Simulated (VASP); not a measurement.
A run of VASP 6.6.1:

File INCAR:

```
ALGO = Normal
EDIFF = 1E-6
ENCUT = 400
GGA = PS
GGA_COMPAT = F
ISIF = 2
ISMEAR = 0
ISPIN = 2
LASPH = T
LCHARG = F
LORBIT = 11
LREAL = F
LWAVE = F
MAGMOM = 0.03 0.07 0 0 0.06 0 0 0.01 0.02 0 0.03 0.01 0.01 0.05 0 0.02 0.03 0.02 0.05 0.02 0.02 0.03 0.03 0
NBANDS = 140
NELM = 200
NUPDOWN = 1.0
PREC = Accurate
SIGMA = 0.01
```

File KPOINTS:

```
Automatic mesh
0
Gamma
  1 1 1
  0.25 0.25 0.25
```

File POSCAR:

```
In13Se11
1.0
   -3.9736966600      6.8826445000      0.0000000000
  -11.9210899700      0.0000000000      0.0000000000
   -1.9868483300      1.1471074200      8.1298164600
In Se
13 11
Direct
    0.4176870729      0.3110932966      0.3335823433
    0.4942382557      0.3167245322     -0.0140101332
    0.4253995949      0.6505221393      0.3269780844
    0.5048419384      0.6509990440     -0.0082790753
    0.2635475578      0.4912413671      0.7218490926
    0.4290029460      0.9695597243      0.3489812595
    0.5127718081      0.9850070634      0.0081796056
    0.9543334893      0.2990578895      0.3371286370
    1.0495415107      0.3573373759     -0.0036290762
    0.9147406479      0.6342896930      0.3537157037
    0.9835119736      0.6309362559      0.0139127618
    0.9216989094      0.9831540950      0.3391215632
    1.0209311491      0.9893496128     -0.0010715539
    0.2085594963      0.1257814774      0.8513060813
    0.0687958296      0.0631799370      0.5113343689
    0.0754486760      0.3998559629      0.5325918152
    0.1855342742      0.7670700072      0.8560028033
    0.0619980295      0.7370579219      0.4932654042
    0.7190849093      0.1026066609      0.8379431897
    0.5640461101      0.0705063979      0.5029039739
    0.7191284377      0.4320556040      0.8662554691
    0.5839468227      0.4034664526      0.4757777505
    0.6939361082      0.7831291031      0.8398667168
    0.5541804528      0.7306224060      0.5148570347
```

Potentials or basis: VASP PAW PBE potentials, release 64 (In_d, Se).

The run is started by

```bash
$ cat potpaw_PBE.64/In_d/POTCAR potpaw_PBE.64/Se/POTCAR > POTCAR
$ mpirun -np 1 vasp_std > vasp.out
```

Hardware: 1 thread of Oxide Virtual Turin-like Processor (shared host).

Task: How long does it take, and how much memory?

Result: Wall time 7.4 min on 1 thread of Oxide Virtual Turin-like Processor, on a shared host, peak memory 0.7 GiB. Counts: scf iterations 16, k points 1.
